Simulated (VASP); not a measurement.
# BiO4 (I4/mmm) in VASP: a series of runs, part 2 of 2

VASP 6.6.1.

## Step 5: Relaxation of shape and atoms at fixed volume, PBE (15.46 Å³/atom)

This run uses another cell than the first one, of 15.46 Å³/atom.

Input file INCAR:

```
SYSTEM = BiO4
ALGO = Normal
EDIFF = 1E-7
EDIFFG = -0.01
ENCUT = 600
GGA = PE
GGA_COMPAT = .FALSE.
IBRION = 2
ISIF = 4
ISMEAR = 0
LASPH = .TRUE.
LCHARG = .FALSE.
LREAL = .FALSE.
LWAVE = .FALSE.
NELM = 120
NELMIN = 4
NSW = 50
PREC = Accurate
SIGMA = 0.1
```

Input file KPOINTS:

```
k-points
0
G
  10 10 10
  0 0 0
```

Input file POSCAR:

```
BiO4
1.0
   -2.2060845462      2.2060845462      3.9711518978
    2.2060845462     -2.2060845462      3.9711518978
    2.2060845462      2.2060845462     -3.9711518978
Bi O
1 4
Direct
    0.0000000000      0.0000000000      0.0000000000
    0.8379528643      0.3379528643      0.5000000000
    0.6620471357      0.1620471357      0.5000000000
    0.1620471357      0.6620471357      0.5000000000
    0.3379528643      0.8379528643      0.5000000000
```

Potentials or basis: VASP PAW PBE potentials, release 64 (Bi_d, O).

Command:

```sh
$ cat potpaw_PBE.64/Bi_d/POTCAR potpaw_PBE.64/O/POTCAR > POTCAR
$ mpirun -np 1 vasp_std > vasp.out
```

OUTCAR:

```text
SYSTEM = BiO4
   EDIFF = 1E-7
   EDIFFG = -0.01
   ENCUT = 600
   GGA = PE
   IBRION = 2
   ISIF = 4
   ISMEAR = 0
   LASPH = .TRUE.
   LREAL = .FALSE.
   NELM = 120
   NELMIN = 4
   NSW = 50
   PREC = Accurate

 ion  position               nearest neighbor table
   1  0.000  0.000  0.000-   3 2.55   4 2.55   2 2.55   5 2.55   3 2.55   4 2.55   2 2.55   5 2.55

   2  0.838  0.338  0.500-   3 1.40   1 2.55   1 2.55
   3  0.662  0.162  0.500-   2 1.40   1 2.55   1 2.55
   4  0.162  0.662  0.500-   5 1.40   1 2.55   1 2.55
   5  0.338  0.838  0.500-   4 1.40   1 2.55   1 2.55

  LATTYP: Found a body centered tetragonal cell.
 ALAT       =     4.4121690924
 C/A-ratio  =     1.8000905290

  Lattice vectors:

 A1 = (  -2.2060845462,   2.2060845462,   3.9711518978)
 A2 = (   2.2060845462,  -2.2060845462,   3.9711518978)
 A3 = (   2.2060845462,   2.2060845462,  -3.9711518978)

Analysis of symmetry for initial positions (statically):
=====================================================================
 Subroutine PRICEL returns:
 Original cell was already a primitive cell.

 Routine SETGRP: Setting up the symmetry group for a
 body centered tetragonal supercell.

 Subroutine GETGRP returns: Found 16 space group operations
 (whereof 16 operations were pure point group operations)
 out of a pool of 16 trial point group operations.

The static configuration has the point symmetry D_4h.

Analysis of symmetry for dynamics (positions and initial velocities):
=====================================================================
 Subroutine PRICEL returns:
 Original cell was already a primitive cell.

 Routine SETGRP: Setting up the symmetry group for a
 body centered tetragonal supercell.

 Subroutine GETGRP returns: Found 16 space group operations
 (whereof 16 operations were pure point group operations)
 out of a pool of 16 trial point group operations.

The dynamic configuration has the point symmetry D_4h.

[... 130 lines left out ...]
   LHFCALC =     F    Hartree Fock is set to
   AEXX    =    0.0000 exact exchange contribution
   IVDW    =     0    specifies the selected vdW correction
   LEPSILON=     F    determine dielectric tensor
   LRPA    =     F    only Hartree local field effects (RPA)
 conjugate gradient relaxation of ions
 non-spin polarized calculation
 Gauss-broadening in eV      SIGMA  =   0.10
  energy-cutoff  :      600.00
  volume of cell :       77.31
 maximum number of plane-waves:      2616
   NGX = 21   NGY = 21   NGZ = 21

--------------------------------------- Ionic step        1  -------------------------------------------

 number of electron      38.9999998 magnetization

 Free energy of the ion-electron system (eV)
  ---------------------------------------------------
  ext. energy  EPLUGINS =         0.00000000
  ---------------------------------------------------
  free energy    TOTEN  =       -25.28570223 eV

  energy without entropy =      -25.25541105  energy(sigma->0) =      -25.27055664

------------------------ aborting loop because EDIFF is reached ----------------------------------------

  FORCE on cell =-STRESS in cart. coord.  units (eV):
  Direction    XX          YY          ZZ          XY          YZ          ZX
  --------------------------------------------------------------------------------------
  -------------------------------------------------------------------------------------
  Total       -2.8975729     -2.8975729     -3.7382916      0.0000000      0.0000000      0.0000000
  in kB      -60.0515409    -60.0515409    -77.4752459      0.0000000      0.0000000      0.0000000
  external PRESSURE =     -65.8594425 kB  Pullay stress =       0.0000000 kB
[... 182 lines left out ...]
--------------------------------------- Ionic step        6  -------------------------------------------

 number of electron      38.9999997 magnetization

 Free energy of the ion-electron system (eV)
  ---------------------------------------------------
  ext. energy  EPLUGINS =         0.00000000
  ---------------------------------------------------
  free energy    TOTEN  =       -25.28776508 eV

  energy without entropy =      -25.25775760  energy(sigma->0) =      -25.27276134

 E-fermi :   3.0231     XC(G=0):  -9.3438

 val. band max:        3.0210049856   @ k =  -0.4000   0.5000   0.1000
 cond. band min:       3.0273939734   @ k =  -0.3000   0.1000   0.0000
 fundamental gap:      0.0063889878
 Fermi energy:         3.0230719469

 k-point     1 :       0.0000    0.0000    0.0000
  band No.  band energies     occupation
      1     -20.1117      2.00000
      2     -20.0911      2.00000
      3     -20.0713      2.00000
      4     -20.0713      2.00000
      5     -20.0281      2.00000
      6     -19.6858      2.00000
[... 613 lines left out ...]
     22       6.6200      0.00000
     23       6.8085      0.00000

 [... further k-points ...]

------------------------ aborting loop because EDIFF is reached ----------------------------------------

  FORCE on cell =-STRESS in cart. coord.  units (eV):
  Direction    XX          YY          ZZ          XY          YZ          ZX
  --------------------------------------------------------------------------------------
  -------------------------------------------------------------------------------------
  Total       -2.9480483     -2.9480483     -2.9368241      0.0000000     -0.0000000      0.0000000
  in kB      -61.0976331    -61.0976331    -60.8650130      0.0000000     -0.0000000      0.0000000
  external PRESSURE =     -61.0200931 kB  Pullay stress =       0.0000000 kB
[... 20 lines left out ...]
  FREE ENERGIE OF THE ION-ELECTRON SYSTEM (eV)
  ---------------------------------------------------
  free  energy   TOTEN  =       -25.2877650751 eV

  energy  without entropy=      -25.2577575973  energy(sigma->0) =      -25.27276134

 reached required accuracy - stopping structural energy minimisation
```

OSZICAR:

```text
N       E                     dE             d eps       ncg     rms          rms(c)
DAV:   1     0.460147161653E+03    0.46015E+03   -0.22152E+04  4699   0.203E+03
[... 49 lines left out ...]
       N       E                     dE             d eps       ncg     rms          rms(c)
DAV:   1    -0.252880221613E+02   -0.30485E-03   -0.36026E-02  4692   0.158E+00    0.116E-01
DAV:   2    -0.252878643482E+02    0.15781E-03   -0.73410E-04  6373   0.274E-01    0.707E-02
DAV:   3    -0.252877724201E+02    0.91928E-04   -0.76681E-05  5927   0.103E-01    0.190E-02
DAV:   4    -0.252877650345E+02    0.73856E-05   -0.14665E-05  7243   0.406E-02    0.252E-03
DAV:   5    -0.252877651116E+02   -0.77152E-07   -0.11169E-06  5307   0.800E-03    0.118E-03
DAV:   6    -0.252877650751E+02    0.36514E-07   -0.53847E-08  2847   0.266E-03
   6 F= -.25287765E+02 E0= -.25272761E+02  d E =-.119995E-03
```

Wall time 17 min (1 thread of Oxide Virtual Turin-like, shared host); peak memory 0.34 GiB.

Results:

* Free energy: -25.2878 eV
* Energy gained by relaxing: 0.4 meV/atom
* Ionic steps: 6
* Pressure after relaxing: -6.1 GPa
* Band gap on the k mesh: zero (an odd number of electrons rules out a gap without spin polarisation)

Forces on the atoms (eV/Å):
```
Bi   0.000  0.000  0.000
O    0.000  0.000  0.003
O    0.000  0.000 -0.003
O    0.000  0.000 -0.003
O    0.000  0.000  0.003
```

The path:
```
step  energy change (eV)  largest force (eV/Å)  pressure (GPa)  volume (Å³)
   1              0.0000                0.2119           -6.59        77.31
   2              0.0100                0.6081           -4.87        77.31
   3             -0.0019                0.0120           -6.11        77.31
   4             -0.0019                0.0165           -6.10        77.31
   5             -0.0020                0.0116           -6.10        77.31
   6             -0.0021                0.0027           -6.10        77.31
```

Final structure:
```
CELL_PARAMETERS angstrom
-2.20972 2.20972 3.95811
2.20972 -2.20972 3.95811
2.20972 2.20972 -3.95811
ATOMIC_POSITIONS crystal
Bi 0.00000 0.00000 0.00000
O 0.83775 0.33775 0.50000
O 0.66225 0.16225 0.50000
O 0.16225 0.66225 0.50000
O 0.33775 0.83775 0.50000
```

Caveat: spin-orbit coupling is left out, which moves the levels of the heavy elements; an odd number of electrons without spin polarisation forces a metal; a magnetic or distorted state may lie lower.

## Step 6: Summary

| task | cell | k mesh | smearing | gap on the mesh (eV) | pressure (GPa) | largest force (eV/Å) |
| --- | --- | --- | --- | --- | --- | --- |
| single point | a = 4.506 Å, angles 122.0, 122.0, 86.6°, 5 atoms, atomic positions A | 6 × 6 × 6 | gaussian 0.2 eV | none | 0.4 | 0.08 |
| relaxation of shape and atoms at fixed volume | relaxed from a = 4.953 Å, angles 128.5, 128.5, 75.8°, 5 atoms, atomic positions B | 10 × 10 × 10 | gaussian 0.1 eV | none | -2.4 | - |
| relaxation of shape and atoms at fixed volume | relaxed from a = 4.994 Å, angles 128.3, 128.3, 76.1°, 5 atoms, atomic positions C | 10 × 10 × 10 | gaussian 0.1 eV | none | -4.2 | 0.01 |
| relaxation of shape and atoms at fixed volume | relaxed from a = 5.050 Å, angles 128.2, 128.2, 76.3°, 5 atoms, atomic positions D | 10 × 10 × 10 | gaussian 0.1 eV | none | -6.1 | - |

Alike in all rows: level PBE; potentials or basis VASP PAW PBE potentials, release 64 (Bi_d, O); no spin polarisation; cutoff (eV) 600.

Caveats: spin-orbit coupling is left out, which moves the levels of the heavy elements; an odd number of electrons without spin polarisation forces a metal; a magnetic or distorted state may lie lower.

Absolute energies hang on the potentials; compare differences alone.

The gap in the log of VASP goes by the Fermi energy; the results here count the filled bands.